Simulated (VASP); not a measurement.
Here is a VASP 6.6.1 calculation.

The input INCAR:

```
  PREC = Accurate
  ENCUT = 500
  EDIFF = 1E-7
  ISMEAR = 0
  SIGMA = 0.1
  LREAL = False
  LASPH = True
  NELM = 120
  ALGO = Normal
  ISIF = 3
  LWAVE = False
  LCHARG = False
  GGA = PE
  IBRION = 2
  NSW = 90
  EDIFFG = -0.04
  GGA_COMPAT = False
  NELMIN = 4
```

File KPOINTS:

```
regular mesh
0
Gamma
  6 6 6
```

POSCAR

```
Al2GaAs3
1.0
   -1.9268134300      1.9268134300      8.1747770700
    1.9268134300     -1.9268134300      8.1747770700
    1.9268134300      1.9268134300     -8.1747770700
Al Ga As
2 1 3
Direct
    0.6666666700      0.6666666700      0.0000000000
    0.3333333300      0.3333333300      0.0000000000
    0.0000000000      0.0000000000      0.0000000000
    0.9166666700      0.4166666700      0.5000000000
    0.2500000000      0.7500000000      0.5000000000
    0.5833333300      0.0833333300      0.5000000000
```

Potentials or basis: VASP PAW PBE potentials, release 64 (Al, Ga_d, As).

Command:

```console
$ cat potpaw_PBE.64/Al/POTCAR potpaw_PBE.64/Ga_d/POTCAR potpaw_PBE.64/As/POTCAR > POTCAR
$ mpirun -np 1 vasp_std > vasp.out
```

Problem. What does it give for the relaxed volume?

Solution. 23.59 Å³/atom.

Problem. Estimate the band gap on the k mesh.

Solution. 1.11 eV.

Problem. Estimate the space group after relaxing (to 0.1 Å).

Solution. I-4m2 (No. 119).

Problem. Estimate the relaxed cell.

Solution. a = 9.061 Å, b = 9.061 Å, c = 9.061 Å, α = 154.12°, β = 154.12°, γ = 36.93°.

The path:
```csv
step,energy change (eV),largest force (eV/Å),pressure (GPa),volume (Å³)
1,0.0000,0.0981,14.20,121.40
2,-0.5449,0.0686,-4.99,155.72
3,-0.7839,0.0642,0.00,141.69
4,-0.7836,0.0642,-0.20,142.11
5,-0.7842,0.0312,0.06,141.57
```

Caveat: the volume moved by over 15 % at a fixed basis, so the end points are rough. A k mesh can miss the band edges.

Run time: a run of the PBE cell relaxation behind this (6 atoms in its input) took 19 min of wall time on one MPI rank of Intel Xeon Platinum 8259CL (Skylake/Cascade Lake). The host was shared with other jobs, which can slow a run.
